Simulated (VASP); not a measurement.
# Ti (I4/mmm) in VASP: a series of runs

The runs below take Ti through single point, with PBEsol.

All numbers are computed with VASP 6.6.1; they aren't measurements. Logs are shortened: lines on timing, memory, paths and dates and some standing lists are left out, and cuts for length are marked.

### Step 1. The cell of the first run

The structure is tetragonal, space group I4/mmm (No. 139). Conventional cell: a = 3.315 Å, b = 3.315 Å, c = 3.282 Å, α = 90.00°, β = 90.00°, γ = 90.00°. Ti (site symmetry 4/mmm) has 14 Ti at 2.86 to 3.31 Å within 3.8 Å.

This isn't the form of Ti at room conditions, which is hcp.

### Step 2. Single point, PBEsol (equal xx and yy strain of +1 %)

Contents of INCAR:

```
  PREC = Accurate
  ENCUT = 500
  EDIFF = 1E-6
  ISMEAR = -1
  SIGMA = 0.08
  LREAL = F
  LASPH = T
  NELM = 120
  ALGO = Normal
  ISIF = 2
  LWAVE = F
  LCHARG = F
  GGA = PS
  NBANDS = 12
  GGA_COMPAT = F
```

Contents of KPOINTS:

```
regular mesh
0
Gamma
  17 17 17
```

Contents of POSCAR:

```
Ti
1.0
   -1.6574100000      1.6574100000      1.6410000000
    1.6574100000     -1.6574100000      1.6410000000
    1.6574100000      1.6574100000     -1.6410000000
Ti
1
Direct
    0.0000000000      0.0000000000      0.0000000000
```

Potentials or basis: VASP PAW PBE potentials, release 64 (Ti_sv).

Run with:

```bash
$ cat potpaw_PBE.64/Ti_sv/POTCAR > POTCAR
$ mpirun -np 1 vasp_std > vasp.out
```

OUTCAR:

```text
PREC = Accurate
   ENCUT = 500
   EDIFF = 1E-6
   ISMEAR = -1
   LREAL = F
   LASPH = T
   NELM = 120
   ISIF = 2
   GGA = PS

 ion  position               nearest neighbor table
   1  0.000  0.000  0.000-

  LATTYP: Found a body centered tetragonal cell.
 ALAT       =     3.3148200000
 C/A-ratio  =     0.9900990099

  Lattice vectors:

 A1 = (  -1.6574100000,   1.6574100000,   1.6410000000)
 A2 = (   1.6574100000,  -1.6574100000,   1.6410000000)
 A3 = (   1.6574100000,   1.6574100000,  -1.6410000000)

Analysis of symmetry for initial positions (statically):
=====================================================================
 Subroutine PRICEL returns:
 Original cell was already a primitive cell.

 Routine SETGRP: Setting up the symmetry group for a
 body centered tetragonal supercell.

 Subroutine GETGRP returns: Found 16 space group operations
 (whereof 16 operations were pure point group operations)
 out of a pool of 16 trial point group operations.

The static configuration has the point symmetry D_4h.

Analysis of symmetry for dynamics (positions and initial velocities):
=====================================================================
 Subroutine PRICEL returns:
 Original cell was already a primitive cell.

 Routine SETGRP: Setting up the symmetry group for a
 body centered tetragonal supercell.

 Subroutine GETGRP returns: Found 16 space group operations
 (whereof 16 operations were pure point group operations)
 out of a pool of 16 trial point group operations.

The dynamic configuration has the point symmetry D_4h.

 Subroutine INISYM returns: Found 16 space group operations
 (whereof 16 operations are pure point group operations),
 and found     1 'primitive' translations

----------------------------------------------------------------------------------------

                                     Primitive cell

  volume of cell :      18.0314

  direct lattice vectors                    reciprocal lattice vectors
    -1.657410000  1.657410000  1.641000000     0.000000000  0.301675506  0.304692261
     1.657410000 -1.657410000  1.641000000     0.301675506  0.000000000  0.304692261
     1.657410000  1.657410000 -1.641000000     0.301675506  0.301675506  0.000000000

  length of vectors
     2.861275383  2.861275383  2.861275383     0.428772066  0.428772066  0.426633592

  position of ions in fractional coordinates (direct lattice)
     0.000000000  0.000000000  0.000000000

  ion indices of the primitive-cell ions
   primitive index   ion index
                 1           1

----------------------------------------------------------------------------------------

 KPOINTS: regular mesh

Automatic generation of k-mesh.
 Grid dimensions read from file:
 generate k-points for:   17   17   17

 Generating k-lattice:

  Cartesian coordinates                     Fractional coordinates (reciprocal lattice)
     0.000000000  0.017745618  0.017923074     0.058823529  0.000000000 -0.000000000
     0.017745618  0.000000000  0.017923074     0.000000000  0.058823529 -0.000000000
     0.017745618  0.017745618  0.000000000     0.000000000  0.000000000  0.058823529

  Length of vectors
     0.025221886  0.025221886  0.025096094

  Shift w.r.t. Gamma in fractional coordinates (k-lattice)
     0.000000000  0.000000000  0.000000000

 Subroutine IBZKPT returns following result:
 ===========================================

 Found    405 irreducible k-points:

 Following reciprocal coordinates:
            Coordinates               Weight
  0.000000  0.000000  0.000000      1.000000
  0.058824  0.000000 -0.000000      8.000000
  0.117647  0.000000 -0.000000      8.000000
  0.176471  0.000000  0.000000      8.000000
  0.235294  0.000000 -0.000000      8.000000
  0.294118  0.000000  0.000000      8.000000
[... 16 lines left out ...]
 -0.176471  0.058824 -0.000000     16.000000
 -0.117647  0.058824  0.000000     16.000000
 [... further k-points ...]
   k-points           NKPTS =    405   k-points in BZ     NKDIM =    405   number of bands    NBANDS=     12
   number of dos      NEDOS =    301   number of ions     NIONS =      1
   total plane-waves  NPLWV =  13824
   dimension x,y,z NGX =    24 NGY =   24 NGZ =   24
   dimension x,y,z NGXF=    48 NGYF=   48 NGZF=   48
   ions per type =               1
   NGX,Y,Z   is equivalent  to a cutoff of  13.94, 13.94, 13.94 a.u.
   NGXF,Y,Z  is equivalent  to a cutoff of  27.89, 27.89, 27.89 a.u.
 SYSTEM =  unknown system
   PREC   = accura    normal or accurate (medium, high low for compatibility)
   ISTART =      0    job   : 0-new  1-cont  2-samecut
   ICHARG =      2    charge: 1-file 2-atom 10-const
   ISPIN  =      1    spin polarized calculation?
   LNONCOLLINEAR =      F non collinear calculations
   LSORBIT =      F    spin-orbit coupling
   LASPH  =      T    aspherical Exc in radial PAW
   ENCUT  =  500.0 eV  36.75 Ry    6.06 a.u.   5.22  5.22  5.22*2*pi/ulx,y,z
   NELM   =    120;   NELMIN=  2; NELMDL= -5     # of ELM steps
   EDIFF  = 0.1E-05   stopping-criterion for ELM
   LREAL  =      F    real-space projection
   EDIFFG = 0.1E-04   stopping-criterion for IOM
   NSW    =      0    number of steps for IOM
   IBRION =     -1    ionic relax: 0-MD 1-quasi-New 2-CG
   NFREE  =      0    steps in history (QN), initial steepest desc. (CG)
   ISIF   =      2    stress and relaxation
   ISYM   =      2    0-nonsym 1-usesym 2-fastsym
   POTIM  = 0.5000    time-step for ionic-motion
   TEBEG  =    0.0;   TEEND  =   0.0 temperature during run
   PSTRESS=    0.0 pullay stress
   NELECT =      12.0000    total number of electrons
   NUPDOWN=      -1.0000    fix difference up-down
   EMIN   =  10.00;   EMAX   =-10.00  energy-range for DOS
   EFERMI =   0.00;   METHOD = LEGACY
   ISMEAR =    -1;   SIGMA  =   0.08  broadening in eV -4-tet -1-fermi 0-gaus
   EFERMI_NEDOS =   21; number of points for ismear=-14 and -15
   IALGO  =     38    algorithm
   IMIX   =      4    mixing-type and parameters
     AMIX     =   0.40;   BMIX     =  1.00
     AMIX_MAG =   1.60;   BMIX_MAG =  1.00
  volume/ion in A,a.u.               =      18.03       121.68
  Fermi-wavevector in a.u.,A,eV,Ry     =   1.429308  2.701000 27.795623  2.042921
  Thomas-Fermi vector in A             =   2.549275
   LORBIT       =      0    0 simple, 1 ext, 2 COOP (PROOUT), +10 PAW based schemes
   GGA     = PS    functional components
   LHFCALC =     F    Hartree Fock is set to
   AEXX    =    0.0000 exact exchange contribution
   IVDW    =     0    specifies the selected vdW correction
   LEPSILON=     F    determine dielectric tensor
   LRPA    =     F    only Hartree local field effects (RPA)
 non-spin polarized calculation
  energy-cutoff  :      500.00
  volume of cell :       18.03
 maximum number of plane-waves:       472
 NGX is ok and might be reduce to    24

 number of electron      12.0000003 magnetization

 Free energy of the ion-electron system (eV)
  ---------------------------------------------------
  ext. energy  EPLUGINS =         0.00000000
  ---------------------------------------------------
  free energy    TOTEN  =        -8.21728019 eV

  energy without entropy =       -8.16545536  energy(sigma->0) =       -8.19136778

 E-fermi :   7.5765     XC(G=0): -11.4543

 val. band max:        7.5756337865   @ k =   0.2353   0.1176  -0.0000
 cond. band min:       7.5771447298   @ k =  -0.3529   0.3529   0.0588
 fundamental gap:      0.0015109433
 Fermi energy:         7.5765233724

 k-point     1 :       0.0000    0.0000    0.0000
  band No.  band energies     occupation
      1     -48.7959      2.00000
      2     -24.7882      2.00000
      3     -24.7873      2.00000
      4     -24.7873      2.00000
      5       1.7067      2.00000
      6       8.4812      0.00002
      7       8.5488      0.00001
      8       8.5488      0.00001
      9      10.1770      0.00000
     10      10.2560      0.00000
     11      24.6734      0.00000
     12      24.6734      0.00000

 k-point     2 :       0.0588    0.0000   -0.0000
  band No.  band energies     occupation
      1     -48.7920      2.00000
      2     -24.8089      2.00000
      3     -24.7940      2.00000
      4     -24.7879      2.00000
      5       1.8218      2.00000
      6       8.4554      0.00003
      7       8.5343      0.00001
      8       8.6050      0.00001
      9      10.1534      0.00000
     10      10.2234      0.00000
     11      24.5328      0.00000
     12      24.7762      0.00000

 k-point     3 :       0.1176    0.0000   -0.0000
  band No.  band energies     occupation
      1     -48.7810      2.00000
      2     -24.8693      2.00000
      3     -24.8129      2.00000
      4     -24.7884      2.00000
      5       2.1587      2.00000
      6       8.3151      0.00020
      7       8.4698      0.00003
      8       8.8417      0.00000
      9      10.0386      0.00000
     10      10.2190      0.00000
     11      23.9263      0.00000
     12      24.5755      0.00000
[... 286 lines left out ...]
 k-point    23 :      -0.1765    0.0588   -0.0000
  band No.  band energies     occupation
      1     -48.7707      2.00000
      2     -24.9247      2.00000
      3     -24.8237      2.00000
      4     -24.7954      2.00000
      5       2.4801      2.00000
      6       8.2102      0.00073
      7       8.3438      0.00014
      8       9.1026      0.00000
      9       9.9095      0.00000
     10      10.2748      0.00000
     11      23.3832      0.00000
     12      24.1767      0.00000

 k-point    24 :      -0.1176    0.0588    0.0000
  band No.  band energies     occupation
      1     -48.7846      2.00000
      2     -24.8502      2.00000
      3     -24.8013      2.00000
      4     -24.7926      2.00000
      5       2.0457      2.00000
      6       8.3914      0.00008
      7       8.4469      0.00004
      8       8.7883      0.00000
      9      10.0274      0.00000
     10      10.2552      0.00000
     11      24.1162      0.00000
     12      24.6184      0.00000

 [... further k-points ...]
[... 5 lines left out ...]
  --------------------------------------------------------------------------------------
  -------------------------------------------------------------------------------------
  Total       -0.9377248     -0.9377248     -0.9664121      0.0000000     -0.0000000      0.0000000
  in kB      -83.3215768    -83.3215768    -85.8705891      0.0000000     -0.0000000      0.0000000
  external PRESSURE =     -84.1712476 kB  Pullay stress =       0.0000000 kB

 VOLUME and BASIS-vectors are now :
 -----------------------------------------------------------------------------
  energy-cutoff  :      500.00
  volume of cell :       18.03
      direct lattice vectors                 reciprocal lattice vectors
    -1.657410000  1.657410000  1.641000000     0.000000000  0.301675506  0.304692261
     1.657410000 -1.657410000  1.641000000     0.301675506  0.000000000  0.304692261
     1.657410000  1.657410000 -1.641000000     0.301675506  0.301675506  0.000000000

 POSITION                                       TOTAL-FORCE (eV/Angst)
 -----------------------------------------------------------------------------------
      0.00000      0.00000      0.00000        -0.000000     -0.000000      0.000000
 -----------------------------------------------------------------------------------
    total drift:                                0.000000      0.000000      0.000000

  FREE ENERGIE OF THE ION-ELECTRON SYSTEM (eV)
  ---------------------------------------------------
  free  energy   TOTEN  =        -8.2172801930 eV

  energy  without entropy=       -8.1654553584  energy(sigma->0) =       -8.19136778
```

Wall time 81 s (1 thread of Intel Xeon (Emerald Rapids), shared host); peak memory 0.2 GiB.

What came out:

| Item | Value |
| --- | --- |
| Free energy | -8.2173 eV |
| Pressure | -8.4 GPa |
| Band gap on the k mesh | zero (bands 6 and 7 overlap by 1.55 eV) |

Caveat: the cell differs from its parent crystal (equal xx and yy strain of +1 %); the cell stands under tension; the PAW data sets were made with another functional, which shifts forces and pressure a little.

### Step 3. Single point, PBEsol (zz strain of -1 %)

Contents of INCAR:

```
ALGO     = Normal         # electronic algorithm
EDIFF    = 1E-6           # SCF threshold, eV
ENCUT    = 500            # plane-wave cutoff, eV
GGA      = PS             # functional
GGA_COMPAT= False        
ISIF     = 2              # what is computed and relaxed
ISMEAR   = -1             # smearing method
LASPH    = True           # aspherical terms in the spheres
LCHARG   = False          # write CHGCAR
LREAL    = False          # projectors in reciprocal space
LWAVE    = False          # write WAVECAR
NBANDS   = 12             # bands
NELM     = 120            # most SCF steps
PREC     = Accurate       # precision mode
SIGMA    = 0.08           # smearing width, eV
```

Contents of KPOINTS:

```
k-points
0
Gamma
  17 17 17
```

Contents of POSCAR:

```
Ti
1.0
   -1.6410000000      1.6410000000      1.6245900000
    1.6410000000     -1.6410000000      1.6245900000
    1.6410000000      1.6410000000     -1.6245900000
Ti
1
Direct
    0.0000000000      0.0000000000      0.0000000000
```

Potentials or basis: VASP PAW PBE potentials, release 64 (Ti_sv).

Run with:

```bash
$ cat potpaw_PBE.64/Ti_sv/POTCAR > POTCAR
$ mpirun -np 1 vasp_std > vasp.out
```

Run time: 57 s. Hardware: 1 thread of Intel Xeon 8481C, shared host; peak memory 0.2 GiB.

It converged, with:

```yaml
Free_energy: -8.2407 eV
Pressure: -5.8 GPa
Band_gap_on_the_k_mesh: zero (bands 6 and 7 overlap by 1.59 eV)
```

Stress tensor (GPa, compression positive):
```
-5.73  0.00  0.00
 0.00 -5.73  0.00
 0.00  0.00 -5.98
```

Levels at points of the mesh, in eV from the Fermi level:
```
           k point  band 2  band 3  band 4  band 5  band 6  band 7  band 8  band 9  band 10  band 11
(0.00, 0.00, 0.00)  -32.27  -32.27  -32.27   -5.94    0.93    1.00    1.00    2.69     2.77    17.31
```

Caveat: the cell differs from its parent crystal (zz strain of -1 %); the cell stands under tension; the PAW data sets were made with another functional, which shifts forces and pressure a little.
